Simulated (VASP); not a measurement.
Write the native input for VASP 6.6.1 that does the following.

```yaml
Task: single point
Functional: LDA
Potentials_or_basis: VASP PAW LDA potentials, release 64 (K_sv)
Cutoff: 500 eV
k_mesh: 7 × 7 × 4
Occupations: fermi-dirac, width 0.15 eV
Spin: no spin polarisation
Dipole_correction: no
Further_INCAR_settings: ALGO = Normal; EDIFF = 1e-06; NBANDS = 16
```

The structure of K lies in POSCAR:

```
K
1.0
    4.6980353531      0.0000000000      0.0000000000
   -2.3490176766      4.0686185724      0.0000000000
    0.0000000000      0.0000000000      7.7241466223
K
2
Direct
    0.3333333333      0.6666666667      0.2500000000
    0.6666666667      0.3333333333      0.7500000000
```

This isn't the form of K at room conditions, which is bcc.

The input as run:

INCAR

```
PREC = Accurate
ENCUT = 500
EDIFF = 1E-6
ISMEAR = -1
SIGMA = 0.15
LREAL = False
LASPH = True
NELM = 120
ALGO = Normal
ISIF = 2
LWAVE = False
LCHARG = False
NBANDS = 16
GGA_COMPAT = False
```

KPOINTS

```
Automatic mesh
0
Gamma
  7 7 4
```

Potentials or basis: VASP PAW LDA potentials, release 64 (K_sv).

Command:

```console
$ cat potpaw_LDA.64/K_sv/POTCAR > POTCAR
$ mpirun -np 1 vasp_std > vasp.out
```

It gave:

| Quantity | Value |
| --- | --- |
| Pressure | -0.5 GPa |
| Band gap on the k mesh | zero (bands 9 and 10 overlap by 2.21 eV) |

It used 32 s of CPU time on 1 thread of Intel(R) Xeon(R) Processor (Emerald Rapids), with other jobs on the host.
